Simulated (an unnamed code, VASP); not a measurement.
MgW in VASP and in the unnamed code

```xyz
2
Lattice="2.7103 0.0000 0.0000 0.0000 2.7103 0.0000 0.0000 0.0000 4.6449" Properties=species:S:1:pos:R:3 pbc="T T T"
Mg    0.0000    0.0000    0.0000
W     1.3552    1.3552    2.3225
```

Change from the starting cell: species swapped into the TlSn type (P4/mmm, No. 123).

Alike in both runs: functional PBE; k mesh 6 × 6 × 5; occupations gaussian, width 0.2 eV; no spin polarisation.

The unnamed code relaxed the structure, and its values are those at the end. VASP's run is a single point on that final structure, the one shown.

```csv
,VASP,unnamed code
version,VASP 6.6.1,unnamed code
potentials or method,"VASP PAW PBE potentials, release 64 (Mg, W_sv)","scalar-relativistic, plane waves, PAW"
plane-wave cutoff (eV),520,420
valence electrons in the cell,16,24
```

```tsv
	VASP	unnamed code	unnamed code less VASP
gap on the k mesh at the Fermi level (eV)	none	none	-
pressure (GPa)	0.2	0.1	-0.08
```

A gap of «none» marks a metal or a gap that the smearing closes. With one functional, cell and mesh, what is left measures potentials, basis and numerics. VASP's potentials hold 16 valence electrons a cell and the unnamed code's 24, so a difference there can come from the potentials and not from the codes.

The k mesh is coarse, so the values compare programs but aren't converged. Neither program's run includes spin-orbit coupling.

Time and hardware:

- unnamed code: 8.7 s of wall time on 1 thread of an Intel Xeon Platinum 8488C (Sapphire Rapids), started by `dft run input.yaml --threads 1 --pin off --max-ram 2560MiB --backend cpu --events-out ev --progress --plain --runs-dir out`.

Each run was timed once on a host shared with other jobs, which can slow it. The unnamed code's time covers its whole relaxation, of 10 steps. The unnamed code was a development build. These times show the scale of the cost.
